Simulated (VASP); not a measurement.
A run of VASP 6.6.1 is set up as follows.

Contents of POSCAR:

```
ZnSe
1.0
    0.0000000000      2.8329296948      2.8187650463
    2.8329296948      0.0000000000      2.8187650463
    2.8329296948      2.8329296948      0.0000000000
Zn Se
1 1
Direct
    0.0000000000      0.0000000000      0.0000000000
    0.7500000000      0.7500000000      0.7500000000
```

Contents of INCAR.step1:

```
  PREC = Accurate
  ENCUT = 550
  ISMEAR = 0
  SIGMA = 0.01
  LREAL = False
  LASPH = True
  NELM = 120
  NBANDS = 16
  GGA = PE
  ALGO = Normal
  EDIFF = 1E-5
  LWAVE = True
  LCHARG = False
  GGA_COMPAT = False
```

Contents of INCAR.step2:

```
  PREC = Accurate
  ENCUT = 550
  EDIFF = 1E-6
  ISMEAR = 0
  SIGMA = 0.01
  LREAL = False
  LASPH = True
  NELM = 120
  ALGO = Normal
  ISIF = 2
  LWAVE = False
  LCHARG = True
  METAGGA = R2SCAN
  LMIXTAU = True
  LELF = True
  LVHAR = True
  NBANDS = 16
  ISTART = 1
  GGA_COMPAT = False
```

The input KPOINTS:

```
Automatic mesh
0
Gamma
  8 8 8
```

Potentials or basis: VASP PAW PBE potentials, release 64 (Zn, Se).

Command:

```bash
$ cat potpaw_PBE.64/Zn/POTCAR potpaw_PBE.64/Se/POTCAR > POTCAR
$ cp INCAR.step1 INCAR
$ mpirun -np 1 vasp_std > vasp.out
$ cp INCAR.step2 INCAR
$ mpirun -np 1 vasp_std > vasp.out
```

Problem. Estimate the pressure.

Solution. 0.4 GPa.

Problem. Estimate the band gap on the k mesh.

Solution. 1.88 eV.

Stress tensor (GPa, compression positive):
```
0.35 0.00 0.00
0.00 0.35 0.00
0.00 0.00 0.54
```

Caveat: the cell differs from its parent crystal (z stretched by -0.5 %, x and y held); the PAW data sets were made with another functional, which shifts forces and pressure a little.

The r2SCAN single point behind this (2 atoms in its input) needed 2.2 min of wall time on one MPI rank of Intel Xeon (Emerald Rapids). The host was shared, so the time is rough.
